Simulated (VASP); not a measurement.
# Ga3As3N2 in VASP: single point with PBE+D3(BJ)

Aim: the single point of Ga3As3N2 with PBE+D3(BJ).

Everything below comes from runs of VASP 6.6.1. Logs are shortened: lines on timing, memory, paths and dates and some standing lists are left out, and cuts for length are marked.

## Step 1: The cell of the first run

The cell holds a slab with vacuum, 8 atoms: a = 4.014 Å, b = 5.676 Å, c = 22.885 Å, α = 90.00°, β = 90.00°, γ = 90.00°.

## Step 2: Single point, PBE+D3(BJ)

File INCAR:

```
ALGO = Normal
DIPOL = 0.5 0.5 0.326
EDIFF = 1E-6
ENCUT = 520
GGA = PE
IDIPOL = 3
ISIF = 2
ISMEAR = 0
IVDW = 12
LASPH = True
LCHARG = False
LDIPOL = True
LREAL = False
LWAVE = False
NBANDS = 42
NELM = 80
PREC = Accurate
SIGMA = 0.05
```

File KPOINTS:

```
k-points
0
Gamma
  7 5 1
```

File POSCAR:

```
Ga3As3N2
1.0
    4.0137031116      0.0000000000      0.0000000000
    0.0000000000      5.6762333758      0.0000000000
    0.0000000000      0.0000000000     22.8852699092
Ga As N
3 3 2
Direct
    0.5000000000      0.5000000000      0.1747849169
    0.0000000000      0.0653835254      0.2732733389
    0.5000000000      0.4894639615      0.3292030243
    0.0000000000      0.2500000000      0.1747849169
    0.5000000000      0.8102208702      0.2554204538
    0.0000000000      0.2887573197      0.3664046761
    0.2500000000      1.0387573197      0.4931237409
    0.2500000000      1.0387573197      0.5411895931
```

Potentials or basis: VASP PAW PBE potentials, release 64 (Ga_d, As, N).

On the command line:

```sh
$ cat potpaw_PBE.64/Ga_d/POTCAR potpaw_PBE.64/As/POTCAR potpaw_PBE.64/N/POTCAR > POTCAR
$ mpirun -np 1 vasp_std > vasp.out
```

OUTCAR:

```text
EDIFF = 1E-6
   ENCUT = 520
   GGA = PE
   ISIF = 2
   ISMEAR = 0
   IVDW = 12
   LASPH = True
   LREAL = False
   NELM = 80
   PREC = Accurate
 IVDW          = 12

 ion  position               nearest neighbor table
   1  0.500  0.500  0.175-   4 2.46   4 2.46   5 2.55
   2  0.000  0.065  0.273-   6 2.48   4 2.49   5 2.51   5 2.51
   3  0.500  0.489  0.329-   6 2.46   6 2.46   5 2.48
   4  0.000  0.250  0.175-   1 2.46   1 2.46   2 2.49
   5  0.500  0.810  0.255-   3 2.48   2 2.51   2 2.51   1 2.55
   6  0.000  0.289  0.366-   3 2.46   3 2.46   2 2.48
   7  0.250  0.039  0.493-   8 1.10
   8  0.250  0.039  0.541-   7 1.10

  LATTYP: Found a simple orthorhombic cell.
 ALAT       =     4.0137031116
 B/A-ratio  =     1.4142135624
 C/A-ratio  =     5.7017844302

  Lattice vectors:

 A1 = (   4.0137031116,   0.0000000000,   0.0000000000)
 A2 = (   0.0000000000,   5.6762333758,   0.0000000000)
 A3 = (   0.0000000000,   0.0000000000,  22.8852699092)

Analysis of symmetry for initial positions (statically):
=====================================================================
 Subroutine PRICEL returns:
 Original cell was already a primitive cell.

 Routine SETGRP: Setting up the symmetry group for a
 simple orthorhombic supercell.

 Subroutine GETGRP returns: Found  1 space group operations
 (whereof  1 operations were pure point group operations)
 out of a pool of  8 trial point group operations.

The static configuration has the point symmetry C_1 .

Analysis of symmetry for dynamics (positions and initial velocities):
=====================================================================
 Subroutine PRICEL returns:
 Original cell was already a primitive cell.

 Routine SETGRP: Setting up the symmetry group for a
 simple orthorhombic supercell.

 Subroutine GETGRP returns: Found  1 space group operations
 (whereof  1 operations were pure point group operations)
 out of a pool of  8 trial point group operations.

The dynamic configuration has the point symmetry C_1 .

 Subroutine INISYM returns: Found  1 space group operations
 (whereof  1 operations are pure point group operations),
 and found     1 'primitive' translations

[... 108 lines left out ...]
   TEBEG  =    0.0;   TEEND  =   0.0 temperature during run
   PSTRESS=    0.0 pullay stress
   NELECT =      64.0000    total number of electrons
   NUPDOWN=      -1.0000    fix difference up-down
   EMIN   =  10.00;   EMAX   =-10.00  energy-range for DOS
   EFERMI =   0.00;   METHOD = LEGACY
   ISMEAR =     0;   SIGMA  =   0.05  broadening in eV -4-tet -1-fermi 0-gaus
   EFERMI_NEDOS =   21; number of points for ismear=-14 and -15
   IALGO  =     38    algorithm
   IMIX   =      4    mixing-type and parameters
     AMIX     =   0.40;   BMIX     =  1.00
     AMIX_MAG =   1.60;   BMIX_MAG =  1.00
  volume/ion in A,a.u.               =      65.17       439.81
  Fermi-wavevector in a.u.,A,eV,Ry     =   0.813606  1.537493  9.006448  0.661955
  Thomas-Fermi vector in A             =   1.923362
   LORBIT       =      0    0 simple, 1 ext, 2 COOP (PROOUT), +10 PAW based schemes
   GGA     = PE    functional components
   LHFCALC =     F    Hartree Fock is set to
   AEXX    =    0.0000 exact exchange contribution
   IVDW    =    12    specifies the selected vdW correction
   LEPSILON=     F    determine dielectric tensor
   LRPA    =     F    only Hartree local field effects (RPA)
 non-spin polarized calculation
 Gauss-broadening in eV      SIGMA  =   0.05
  energy-cutoff  :      520.00
  volume of cell :      521.39
 maximum number of plane-waves:     14091
 NGX is ok and might be reduce to    30

 dipolmoment           0.000000      0.000000     -0.003540 electrons x Angstroem

 number of electron      64.0000016 magnetization

 dipolmoment           0.000000      0.000000      0.036420 electrons x Angstroem

 Free energy of the ion-electron system (eV)
  ---------------------------------------------------
  ext. energy  EPLUGINS =         0.00000000
  ---------------------------------------------------
  free energy    TOTEN  =       -39.35485691 eV

  energy without entropy =      -39.35485691  energy(sigma->0) =      -39.35485691

 E-fermi :  -2.0028     XC(G=0):  -3.8249

 val. band max:       -2.2011613408   @ k =   0.0000   0.0000   0.0000
 cond. band min:      -1.8003714085   @ k =   0.4286   0.0000   0.0000
 fundamental gap:      0.4007899323
 Fermi energy:        -2.0028260998

 k-point     1 :       0.0000    0.0000    0.0000
  band No.  band energies     occupation
      1     -25.8726      2.00000
      2     -17.1738      2.00000
      3     -17.1181      2.00000
      4     -17.1022      2.00000
      5     -17.0762      2.00000
      6     -17.0515      2.00000
[... 799 lines left out ...]
     41       2.8138      0.00000
     42       3.1411      0.00000

------------------------ aborting loop because EDIFF is reached ----------------------------------------

 vacuum level on the upper side and lower side of the slab       (xc-potential included)        -0.025        -0.301

 Edisp (eV)   -1.27624

 E8    (eV) :    -0.5771

  FORCE on cell =-STRESS in cart. coord.  units (eV):
  Direction    XX          YY          ZZ          XY          YZ          ZX
  --------------------------------------------------------------------------------------
  -------------------------------------------------------------------------------------
  Total      -2.05308    -2.57402     2.67549    -0.08798    -0.24779     0.16078
  in kB      -6.30891    -7.90970     8.22152    -0.27034    -0.76144     0.49405
  external pressure =       -2.00 kB  Pullay stress =        0.00 kB

 VOLUME and BASIS-vectors are now :
 -----------------------------------------------------------------------------
  energy-cutoff  :      520.00
  volume of cell :      521.39
      direct lattice vectors                 reciprocal lattice vectors
     4.013703112  0.000000000  0.000000000     0.249146479  0.000000000  0.000000000
     0.000000000  5.676233376  0.000000000     0.000000000  0.176173165  0.000000000
     0.000000000  0.000000000 22.885269909     0.000000000  0.000000000  0.043696229

 POSITION                                       TOTAL-FORCE (eV/Angst)
 -----------------------------------------------------------------------------------
      2.00685      2.83812      4.00000         0.000072     -0.310631      1.026566
      0.00000      0.37113      6.25393        -0.002632     -0.007795      0.008934
      2.00685      2.77831      7.53390         0.015068      0.001647     -0.011104
      0.00000      1.41906      4.00000         0.000821      0.321451     -1.059632
      2.00685      4.59900      5.84537        -0.007209      0.019322     -0.009691
      0.00000      1.63905      8.38527        -0.071058      0.048621     -0.029558
      1.00343      0.22000     11.28527         0.096324     -0.111980     -2.107762
      1.00343      0.22000     12.38527        -0.031386      0.039365      2.182248
 -----------------------------------------------------------------------------------
    total drift:                               -0.000011     -0.000056      0.000250

  FREE ENERGIE OF THE ION-ELECTRON SYSTEM (eV)
  ---------------------------------------------------
  free  energy   TOTEN  =       -40.6310976786 eV

  energy  without entropy=      -40.6310976783  energy(sigma->0) =      -40.63109768

 vacuum level on the upper side and lower side of the slab         2.605         2.318
```

stdout:

```text
POSCAR found type information on POSCAR GaAsN
 POSCAR found :  3 types and       8 ions
 scaLAPACK will be used
 LDA part: xc-table for (Slater+PW92), standard interpolation
 POSCAR, INCAR and KPOINTS ok, starting setup
 FFT: planning ... GRIDC
 FFT: planning ... GRID_SOFT
 FFT: planning ... GRID
 WAVECAR not read
 entering main loop
```

It took 15 min on 1 thread of Intel Xeon Platinum 8259CL at 2.50GHz (Skylake/Cascade Lake), shared host; peak memory 0.7 GiB.

What came out:

```yaml
Free_energy: -40.6311 eV
Largest_force: 2.183 eV/Å
Band_gap_on_the_k_mesh: 0.40 eV (least direct gap 0.77 eV)
Dispersion_energy_per_atom: -0.160 eV
```

Forces in eV/Å, atoms in the order of the input:
```
Ga   0.000 -0.311  1.027
Ga  -0.003 -0.008  0.009
Ga   0.015  0.002 -0.011
As   0.001  0.321 -1.060
As  -0.007  0.019 -0.010
As  -0.071  0.049 -0.030
N    0.096 -0.112 -2.108
N   -0.031  0.039  2.182
```

Caveat: the standard files for N, O and F lose accuracy on very short bonds.
